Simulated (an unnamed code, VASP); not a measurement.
**Two plane-wave programs on NbC2**

File INCAR:

```
  ALGO = Normal
  EDIFF = 1E-6
  EDIFFG = -0.01
  ENCUT = 600
  GGA = PE
  IBRION = 2
  ISIF = 3
  ISMEAR = 0
  LASPH = True
  LCHARG = False
  LREAL = False
  LWAVE = False
  NELM = 100
  NSW = 100
  PREC = Accurate
  SIGMA = 0.1
```

File KPOINTS:

```
k-points
0
Gamma
  12 12 6
```

The input POSCAR:

```
NbC2
1.0
    2.9772601336      0.0000000000      0.0000000000
    0.0000000000      2.9772601336      0.0000000000
    0.0000000000      0.0000000000      6.5520438202
Nb C
2 4
Direct
    0.0000000000      0.5000000000      0.7314287474
    0.5000000000      0.0000000000      0.2685712526
    0.0000000000      0.0000000000      0.0000000000
    0.5000000000      0.5000000000      0.0000000000
    0.0000000000      0.5000000000      0.3718968791
    0.5000000000      0.0000000000      0.6281031209
```

Input for the unnamed code:

```yaml
crystal:
  lattice:
    - [2.9772601336, 0.0, 0.0]
    - [0.0, 2.9772601336, 0.0]
    - [0.0, 0.0, 6.5520438202]
  atoms:
    - { symbol: Nb, position: [0.0, 0.5, 0.7314287474] }
    - { symbol: Nb, position: [0.5, 0.0, 0.2685712526] }
    - { symbol: C, position: [0.0, 0.0, 0.0] }
    - { symbol: C, position: [0.5, 0.5, 0.0] }
    - { symbol: C, position: [0.0, 0.5, 0.3718968791] }
    - { symbol: C, position: [0.5, 0.0, 0.6281031209] }
basis:
  ecutwfc: 420
kpoints:
  mp_grid: { grid: [12, 12, 6] }
hamiltonian:
  xc: pbe
scf:
  occupations: { method: gaussian, width: 0.1 }
output:
  forces: true
  stress: true
  eigenvalues: true
relax:
  adjacent_minimum: "off"
  f_tol: 0.01
  max_steps: 80
  cell: { stress_tol: 0.05 }
```

Alike in both runs: task relaxation of cell and atoms; functional PBE; k mesh 12 × 12 × 6; occupations gaussian, width 0.1 eV; no spin polarisation.

```csv
,VASP,unnamed code
version,VASP 6.6.1,unnamed code
potentials or method,"VASP PAW PBE potentials, release 64 (Nb_sv, C)","scalar-relativistic, plane waves, PAW"
plane-wave cutoff (eV),600,420
valence electrons in the cell,42,42
```

```csv
,VASP,unnamed code,unnamed code less VASP
"gap on the k mesh at the Fermi level, each at its own relaxed structure (eV)",none,none,-
relaxed volume (Å³/atom),9.66,9.68,+0.019
relaxed length of the cell vector where the two differ most in proportion (Å),2.972,2.974,+0.0019
```

A gap of «none» marks a metal or a gap that the smearing closes.

How long it took:

- unnamed code: 54 s of wall time on 1 thread of an Arm Neoverse V1, started by `dft run input.yaml --threads 1 --pin off --max-ram 2560MiB --backend cpu --events-out ev --progress --plain --runs-dir out`.

Each time is that of a single run on a shared host, so it is rough. The unnamed code's time covers its whole relaxation, of 6 steps. The unnamed code was a development build. These times show the scale of the cost.
